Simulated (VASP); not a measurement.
# Ge (I4_1/amd) in VASP: notebook, part 2 of 2

VASP 6.6.1. Earlier steps stand in the parts before.

## (3) Single point, PBEsol

INCAR reads:

```
SYSTEM = Ge
PREC = Accurate ; ENCUT = 500
EDIFF = 1E-6 ; ISMEAR = 0
SIGMA = 0.15 ; LREAL = .False.
LASPH = .True. ; NELM = 120
ALGO = Normal ; ISIF = 2
LWAVE = .False. ; LCHARG = .False.
GGA = PS ; NBANDS = 21
GGA_COMPAT = .False.
```

KPOINTS reads:

```
regular mesh
0
Gamma
  20 20 20
  0 0 0
```

POSCAR reads:

```
Ge
1.0
    0.0000000000      2.7491382269      3.0240520496
    2.7491382269      0.0000000000      3.0240520496
    2.7491382269      2.7491382269      0.0000000000
Ge
2
Direct
    0.5000000000      0.5000000000      0.5000000000
    0.7500000000      0.7500000000      0.7500000000
```

Potentials or basis: VASP PAW PBE potentials, release 64 (Ge_d).

Command:

```bash
$ cat potpaw_PBE.64/Ge_d/POTCAR > POTCAR
$ mpirun -np 1 vasp_std > vasp.out
```

It took 11 min on 1 thread of Oxide Virtual Turin-like, shared host; peak memory 0.49 GiB.

It converged, with:

| Item | Value |
| --- | --- |
| Free energy | -9.8075 eV |
| Pressure | -0.4 GPa |
| Band gap on the k mesh | zero (bands 14 and 15 overlap by 0.35 eV) |

Stress tensor (GPa, compression positive):
```
 2.14  0.00  0.00
 0.00  2.14  0.00
 0.00  0.00 -5.56
```

Levels at points of the mesh, in eV from the Fermi level:
| k point | band 10 | band 11 | band 12 | band 13 | band 14 | band 15 | band 16 | band 17 | band 18 | band 19 |
| --- | --- | --- | --- | --- | --- | --- | --- | --- | --- | --- |
| (0.00, 0.00, 0.00) | -24.60 | -12.82 | -0.65 | -0.30 | 0.16 | 0.16 | 2.31 | 2.31 | 2.76 | 6.11 |
| (0.50, 0.00, 0.00) | -24.57 | -10.74 | -7.69 | -1.94 | -1.04 | -0.18 | 3.51 | 3.90 | 6.94 | 9.94 |
| (0.50, 0.50, 0.00) | -24.55 | -9.27 | -9.27 | -2.69 | -2.69 | 1.10 | 1.10 | 9.18 | 9.18 | 10.93 |
| (0.50, 0.00, 0.50) | -24.58 | -8.81 | -8.81 | -3.35 | -3.35 | 0.33 | 0.33 | 8.83 | 8.83 | 10.72 |

Caveat: the stress differs along the axes, from -6 to 2 GPa; semilocal functionals underestimate gaps, and a narrow one can read as zero; the PAW data sets were made with another functional, which shifts forces and pressure a little.

## (4) Single point, PBEsol

INCAR reads:

```
  PREC = Accurate
  ENCUT = 500
  EDIFF = 1E-6
  ISMEAR = 0
  SIGMA = 0.15
  LREAL = False
  LASPH = True
  NELM = 120
  ALGO = Normal
  ISIF = 2
  LWAVE = False
  LCHARG = False
  GGA = PS
  NBANDS = 21
  GGA_COMPAT = False
```

KPOINTS reads:

```
regular mesh
0
Gamma
  20 20 20
```

POSCAR reads:

```
Ge
1.0
    0.0000000000      3.2760939893      2.1294610930
    3.2760939893      0.0000000000      2.1294610930
    3.2760939893      3.2760939893      0.0000000000
Ge
2
Direct
    0.5000000000      0.5000000000      0.5000000000
    0.7500000000      0.7500000000      0.7500000000
```

Potentials or basis: VASP PAW PBE potentials, release 64 (Ge_d).

Command:

```bash
$ cat potpaw_PBE.64/Ge_d/POTCAR > POTCAR
$ mpirun -np 1 vasp_std > vasp.out
```

OUTCAR:

```text
PREC = Accurate
   ENCUT = 500
   EDIFF = 1E-6
   ISMEAR = 0
   LREAL = False
   LASPH = True
   NELM = 120
   ISIF = 2
   GGA = PS

 ion  position               nearest neighbor table
   1  0.500  0.500  0.500-   2 2.55   2 2.55   2 2.55   2 2.55
   2  0.750  0.750  0.750-   1 2.55   1 2.55   1 2.55   1 2.55

  LATTYP: Found a body centered tetragonal cell.
 ALAT       =     4.6330965513
 C/A-ratio  =     0.9192388155

  Lattice vectors:

 A1 = (   0.0000000000,  -3.2760939893,  -2.1294610930)
[... 763 lines left out ...]

------------------------ aborting loop because EDIFF is reached ----------------------------------------

  FORCE on cell =-STRESS in cart. coord.  units (eV):
  Direction    XX          YY          ZZ          XY          YZ          ZX
  --------------------------------------------------------------------------------------
  -------------------------------------------------------------------------------------
  Total       -1.6715097     -1.6715097      0.3239781      0.0000000      0.0000000     -0.0000000
  in kB      -58.5877848    -58.5877848     11.3556988      0.0000000      0.0000000     -0.0000000
  external PRESSURE =     -35.2732903 kB  Pullay stress =       0.0000000 kB

 VOLUME and BASIS-vectors are now :
 -----------------------------------------------------------------------------
  energy-cutoff  :      500.00
  volume of cell :       45.71
      direct lattice vectors                 reciprocal lattice vectors
     0.000000000  3.276093989  2.129461093    -0.152620774  0.152620774  0.234801191
     3.276093989  0.000000000  2.129461093     0.152620774 -0.152620774  0.234801191
     3.276093989  3.276093989  0.000000000     0.152620774  0.152620774 -0.234801191

 POSITION                                       TOTAL-FORCE (eV/Angst)
 -----------------------------------------------------------------------------------
      3.27609      3.27609      2.12946         0.000000      0.000000     -0.000000
      4.91414      4.91414      3.19419        -0.000000     -0.000000      0.000000
 -----------------------------------------------------------------------------------
    total drift:                                0.000000      0.000000      0.000000

  FREE ENERGIE OF THE ION-ELECTRON SYSTEM (eV)
  ---------------------------------------------------
  free  energy   TOTEN  =        -9.3497059627 eV

  energy  without entropy=       -9.3427055600  energy(sigma->0) =       -9.34620576
```

It took 13 min on 1 thread of Oxide Virtual Turin-like, shared host; peak memory 0.5 GiB.

Results:

```yaml
Free_energy: -9.3497 eV
Pressure: -3.5 GPa
Band_gap_on_the_k_mesh: zero (bands 14 and 15 overlap by 2.59 eV)
```

Stress tensor (GPa, compression positive):
```
-5.86  0.00  0.00
 0.00 -5.86  0.00
 0.00  0.00  1.14
```

Caveat: the stress differs along the axes, from -6 to 1 GPa; the PAW data sets were made with another functional, which shifts forces and pressure a little.

## (5) Summary

| cell | gap on the mesh (eV) | pressure (GPa) |
| --- | --- | --- |
| a = 3.965, b = 3.965, c = 4.126 Å, angles 58.6, 58.6, 62.7°, 2 atoms | none | -0.2 |
| a = 4.087, b = 4.087, c = 3.888 Å, angles 61.6, 61.6, 56.8°, 2 atoms | none | -0.4 |
| a = 3.907, b = 3.907, c = 4.633 Å, angles 53.6, 53.6, 72.7°, 2 atoms | none | -3.5 |

Alike in all rows: task single point; level PBEsol; potentials or basis VASP PAW PBE potentials, release 64 (Ge_d); no spin polarisation; k mesh 20 × 20 × 20; cutoff (eV) 500; smearing gaussian 0.15 eV.

Caveats: the PAW data sets were made with another functional, which shifts forces and pressure a little; semilocal functionals underestimate gaps, and a narrow one can read as zero (at least some runs); the stress differs along the axes, from -6 to 2 GPa (at least some runs); the stress differs along the axes, from -6 to 1 GPa (at least some runs).

Total energies depend on the potentials used, so only differences within one code and one set of settings carry meaning.
